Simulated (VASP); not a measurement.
W: electric field gradients with PBE

W:

```
W
1.0
    -1.56839    1.59227    1.59227
     1.59227   -1.56839    1.59227
     1.59227    1.59227   -1.56839
W
1
Cartesian
  0.0000 0.0000 0.0000
```

This cell differs from its parent crystal: equal xy, yz and zx shear strains of +1.5 %.

| Quantity | Value |
| --- | --- |
| Program | VASP 6.6.1 |
| Task | electric field gradients |
| Functional | PBE |
| Potentials or basis | VASP PAW PBE potentials, release 64 (W_sv) |
| Cutoff | 520 eV |
| k mesh | 14 × 14 × 14 |
| Occupations | fermi-dirac, width 0.08 eV |
| Spin | no spin polarisation |
| Dipole correction | no |
| Further INCAR settings | ALGO = Normal; EDIFF = 1e-08; NBANDS = 13 |

* Pressure: 0.6 GPa
* Band gap on the k mesh: zero (band 7 reaches 15.88 eV, above the bottom of band 8 at 10.13 eV)

Stress tensor (GPa, compression positive):
```
 0.61 -2.07 -2.07
-2.07  0.61 -2.07
-2.07 -2.07  0.61
```

Levels at points of the mesh, in eV from the Fermi level:
| k point | band 5 | band 6 | band 7 | band 8 | band 9 | band 10 |
| --- | --- | --- | --- | --- | --- | --- |
| (0.00, 0.00, 0.00) | -9.60 | -1.41 | -1.41 | -1.01 | 2.16 | 2.16 |
| (0.50, 0.00, 0.00) | -6.24 | -3.60 | 0.43 | 2.13 | 3.10 | 5.80 |
| (0.50, 0.50, 0.00) | -6.21 | -3.52 | 0.67 | 1.94 | 2.87 | 6.01 |
| (0.50, 0.50, 0.50) | -5.76 | -5.76 | 4.63 | 5.12 | 5.12 | 7.87 |

Electric field gradients, principal values (V/Å²):
```
atom  least  middle  greatest (by size)
 1 W  1.933   1.933              -3.866
```

Run time: 21 s on 1 thread of Intel(R) Xeon(R) 6975P-C (Granite Rapids) (shared host), peak memory 0.16 GiB.

Caveat: the cell differs from its parent crystal (equal xy, yz and zx shear strains of +1.5 %); without QUAD_EFG the Cq values of the log hold for a quadrupole moment of 1 mb, not for the nuclei; spin-orbit coupling is left out, which moves the levels of the heavy elements.
